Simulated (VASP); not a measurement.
Write the native input for VASP 6.6.1 that does the following.

| Quantity | Value |
| --- | --- |
| Task | single point |
| Functional | LDA |
| Potentials or basis | VASP PAW LDA potentials, release 64 (Fe) |
| Cutoff | 520 eV |
| k mesh | 13 × 13 × 13 |
| Occupations | fermi-dirac, width 0.1 eV |
| Spin | no spin polarisation |
| Dipole correction | no |
| Further INCAR settings | ALGO = Normal; EDIFF = 1e-06; NBANDS = 15 |

The structure of Fe lies in POSCAR:

```
Fe
1.0
    0.0000000000      2.3459480511      2.3459480511
    2.3459480511      0.0000000000      2.3459480511
    2.3459480511      2.3459480511      0.0000000000
Fe
2
Direct
    0.1250000000      0.1250000000      0.1250000000
    0.8750000000      0.8750000000      0.8750000000
```

This cell differs from its parent crystal: volume scaled by 0.96.

The input as run:

INCAR

```
SYSTEM = Fe
  PREC = Accurate
  ENCUT = 520
  EDIFF = 1E-6
  ISMEAR = -1
  SIGMA = 0.1
  LREAL = .False.
  LASPH = .True.
  NELM = 80
  ALGO = Normal
  ISIF = 2
  LWAVE = .False.
  LCHARG = .False.
  GGA = CA
  NBANDS = 15
```

KPOINTS

```
Automatic mesh
0
Gamma
  13 13 13
  0 0 0
```

Potentials or basis: VASP PAW LDA potentials, release 64 (Fe).

The run is started by

```sh
$ cat potpaw_LDA.64/Fe/POTCAR > POTCAR
$ mpirun -np 1 vasp_std > vasp.out
```

It gave:

| Quantity | Value |
| --- | --- |
| Pressure | 5.7 GPa |
| Band gap on the k mesh | zero (band 8 reaches 4.85 eV, above the bottom of band 9 at 3.93 eV) |

Caveat: the run has no spin polarisation.

It took 15 s on 1 thread of Intel(R) Xeon(R) 6975P-C (Granite Rapids), with other jobs on the host, peak memory 0.15 GiB.
